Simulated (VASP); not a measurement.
Wanted: the native input for a VASP 6.6.1 run.

- Task: single point
- Functional: PBE
- Potentials or basis: VASP PAW PBE potentials, release 64 (Sn_d, Se)
- Cutoff: 520 eV
- k mesh: 12 × 12 × 1
- Occupations: gaussian, width 0.02 eV
- Spin: no spin polarisation
- Dipole correction: yes
- Further INCAR settings: ALGO = Normal; EDIFF = 1e-06; NBANDS = 17

The structure of SnSe (buck sheet) lies in POSCAR:

```
SnSe
1.0
    3.9142621534      0.0000000000      0.0000000000
   -1.9571310767      3.3898504620      0.0000000000
    0.0000000000      0.0000000000     26.9037462601
Sn Se
1 1
Direct
    0.3333333333      0.6666666667      0.3155765143
    0.6666666667      0.3333333333      0.3733837436
```

One way to write it, as run:

INCAR

```
PREC = Accurate ; ENCUT = 520
EDIFF = 1E-6 ; ISMEAR = 0
SIGMA = 0.02 ; LREAL = F
LASPH = T ; NELM = 60
ALGO = Normal ; ISIF = 2
LWAVE = F ; LCHARG = F
LDIPOL = T ; IDIPOL = 3
DIPOL = 0.5 0.5 0.344 ; GGA = PE
NBANDS = 17
```

KPOINTS

```
Automatic mesh
0
Gamma
  12 12 1
```

Potentials or basis: VASP PAW PBE potentials, release 64 (Sn_d, Se).

The run is started by

```sh
$ cat potpaw_PBE.64/Sn_d/POTCAR potpaw_PBE.64/Se/POTCAR > POTCAR
$ mpirun -np 1 vasp_std > vasp.out
```

It gave:

The largest force is 0.033 eV/Å and the band gap on the k mesh is 2.24 eV, indirect (least direct gap 2.46 eV).

Caveat: spin-orbit coupling is left out, which moves the levels of the heavy elements.

It took 2.9 min on 1 thread of Intel(R) Xeon(R) Platinum 8488C (Sapphire Rapids), on a shared host, peak memory 0.47 GiB.
